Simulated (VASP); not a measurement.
Wanted: the native input for a VASP 6.6.1 run.

```
Task                   : single point
Functional             : PBE
Potentials or basis    : VASP PAW PBE potentials, release 64 (Be, Te)
Cutoff                 : 500 eV
k mesh                 : 12 × 12 × 12
Occupations            : gaussian, width 0.1 eV
Spin                   : no spin polarisation
Dipole correction      : no
Second try             : timeout
Further INCAR settings : ALGO = Normal; EDIFF = 1e-06; NBANDS = 20
```

The structure of Be5Te2 lies in POSCAR:

```
Be5Te2
1.0
    1.9319054436      1.1153861279      9.7331949718
   -1.9319054436      1.1153861279      9.7331949718
    0.0000000000     -2.2307722559      9.7331949718
Be Te
5 2
Direct
    0.2891880517      0.2891880517      0.2891880517
    0.7108119483      0.7108119483      0.7108119483
    0.5000000000      0.5000000000      0.5000000000
    0.8398705543      0.8398705543      0.8398705543
    0.1601294457      0.1601294457      0.1601294457
    0.0691316083      0.0691316083      0.0691316083
    0.9308683917      0.9308683917      0.9308683917
```

These files were run (other wordings do the same):

INCAR

```
SYSTEM = Be5Te2
PREC = Accurate ; ENCUT = 500
EDIFF = 1E-6 ; ISMEAR = 0
SIGMA = 0.1 ; LREAL = .False.
LASPH = .True. ; NELM = 120
ALGO = Normal ; ISIF = 2
LWAVE = .False. ; LCHARG = .False.
GGA = PE ; NBANDS = 20
GGA_COMPAT = .False. ; KPAR = 8
```

KPOINTS

```
regular mesh
0
Gamma
  12 12 12
  0 0 0
```

Potentials or basis: VASP PAW PBE potentials, release 64 (Be, Te).

Launch:

```bash
$ cat potpaw_PBE.64/Be/POTCAR potpaw_PBE.64/Te/POTCAR > POTCAR
$ mpirun -np 8 vasp_std > vasp.out
```

Results of the run:

The pressure is 0.2 GPa. The largest force is 0.021 eV/Å. The band gap on the k mesh is zero (bands 11 and 12 overlap by 2.37 eV).

Caveat: spin-orbit coupling is left out, which moves the levels of the heavy elements.

Run time: 12 min on 8 MPI ranks on Intel(R) Xeon(R) Platinum 8488C (Sapphire Rapids), on a shared host, peak memory 1.2 GiB a rank.
